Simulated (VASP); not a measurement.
Here is a VASP 6.6.1 calculation.

The input POSCAR:

```
ZnSe
1.0
    2.7762711619      2.7762711619      0.0000000000
   -2.7762711619      2.7762711619      0.0000000000
    0.0000000000      2.7762711619      2.8669249142
Zn Se
1 1
Direct
    0.0000000000      0.0000000000      0.0000000000
    0.7500000000      0.2500000000      0.5000000000
```

INCAR.step1

```
  ALGO = Normal
  EDIFF = 1E-4
  ENCUT = 520
  GGA = PE
  ISMEAR = 0
  LASPH = True
  LCHARG = False
  LREAL = False
  LWAVE = True
  NBANDS = 16
  NELM = 100
  PREC = Accurate
  SIGMA = 0.01
```

Contents of INCAR.step2:

```
  ALGO = Normal
  EDIFF = 1E-6
  ENCUT = 520
  ISIF = 2
  ISMEAR = 0
  ISTART = 1
  LASPH = True
  LCHARG = False
  LMIXTAU = True
  LREAL = False
  LWAVE = False
  METAGGA = R2SCAN
  NBANDS = 16
  NELM = 100
  PREC = Accurate
  SIGMA = 0.01
```

File KPOINTS:

```
k-points
0
Gamma
  8 8 8
```

Potentials or basis: VASP PAW PBE potentials, release 64 (Zn, Se).

Launch:

```bash
$ cat potpaw_PBE.64/Zn/POTCAR potpaw_PBE.64/Se/POTCAR > POTCAR
$ cp INCAR.step1 INCAR
$ mpirun -np 1 vasp_std > vasp.out
$ cp INCAR.step2 INCAR
$ mpirun -np 1 vasp_std > vasp.out
```

Predict the band gap on the k mesh.

1.95 eV.

What does it give for the pressure?

2.1 GPa.

Stress tensor (GPa, compression positive):
```
2.49 0.00 0.00
0.00 2.49 0.00
0.00 0.00 1.19
```

Caveat: the cell differs from its parent crystal (in-plane strain -0.02); the PAW data sets were made with another functional, which shifts forces and pressure a little.

Time and hardware: the r2SCAN single point behind this (2 atoms in its input) took 4.1 min (wall time) on one MPI rank of Intel Xeon Platinum 8259CL (Skylake/Cascade Lake). The host was shared, so the time is rough.
